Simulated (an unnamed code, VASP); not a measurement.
Ge: VASP beside the unnamed code

```xyz
4
Lattice="2.7132 -3.4248 0.0000 2.7132 3.4248 0.0000 0.0000 0.0000 6.1024" Properties=species:S:1:pos:R:3 pbc="T T T"
Ge    1.7369    0.0000    4.0278
Ge    3.6895    0.0000    4.0278
Ge    2.7132   -1.7124    3.1859
Ge    2.7132    1.7124    3.1859
```

Alike in both runs: task relaxation of cell and atoms; functional PBE; k mesh 4 × 4 × 4; occupations gaussian, width 0.1 eV; no spin polarisation.

```csv
,VASP,unnamed code
version,VASP 6.6.1,unnamed code
potentials or method,"VASP PAW PBE potentials, release 64 (Ge_d), cutoff 600 eV","scalar-relativistic, plane waves, PAW"
valence electrons in the cell,56,56
```

VASP gave:

- gap on the k mesh at the Fermi level, each at its own relaxed structure (eV): none
- relaxed volume (Å³/atom): 19.76
- relaxed length of the cell vector where the two differ most in proportion (Å): 4.238

**Question.** What did the unnamed code give for the same quantities?

**Answer.** gap on the k mesh at the Fermi level, each at its own relaxed structure (eV): none; relaxed volume (Å³/atom): 19.41; relaxed length of the cell vector where the two differ most in proportion (Å): 3.522.

A gap of «none» marks a metal or a gap that the smearing closes. One of these differences is far larger than is usual between the two programs; its cause wasn't traced.

The k mesh is coarse, so the values compare programs but aren't converged. Noted on VASP's run: the volume moved by over 15 %.
